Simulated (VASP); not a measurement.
Here is a VASP 6.6.1 calculation.

File INCAR:

```
SYSTEM = C
ALGO = Normal ; EDIFF = 1E-8
ENCUT = 600 ; GGA = PE
GGA_COMPAT = .False. ; IBRION = 8
ISIF = 2 ; ISMEAR = 0
LASPH = .True. ; LCHARG = .False.
LEPSILON = .True. ; LREAL = .False.
LWAVE = .False. ; NBANDS = 11
NELM = 120 ; NSW = 1
PREC = Accurate ; SIGMA = 0.01
```

KPOINTS

```
k-points
0
Gamma
  12 12 12
  0 0 0
```

Contents of POSCAR:

```
C
1.0
    0.0000000000      1.7738096779      1.7738096779
    1.7738096779      0.0000000000      1.7738096779
    1.7738096779      1.7738096779      0.0000000000
C
2
Direct
    0.0000000000      0.0000000000      0.0000000000
    0.2500000000      0.2500000000      0.2500000000
```

Potentials or basis: VASP PAW PBE potentials, release 64 (C).

Launch:

```sh
$ cat potpaw_PBE.64/C/POTCAR > POTCAR
$ mpirun -np 1 vasp_std > vasp.out
```

Task: Estimate the electronic dielectric tensor (diagonal).

Result: 5.82.

Task: Predict the Born charges (mean of the diagonal).

Result: C +0.00 e.

Task: What does it give for the highest phonon frequency at Γ?

Result: 1320 cm⁻¹.

Electronic dielectric tensor:
```
5.82 0.00 0.00
0.00 5.82 0.00
0.00 0.00 5.82
```

Caveat: the cell stands under pressure or tension, which shifts response properties.

Timing: the PBE phonon run behind this needed 2.3 min on one MPI rank of Intel Xeon (Emerald Rapids). The host was shared, so the time is rough.
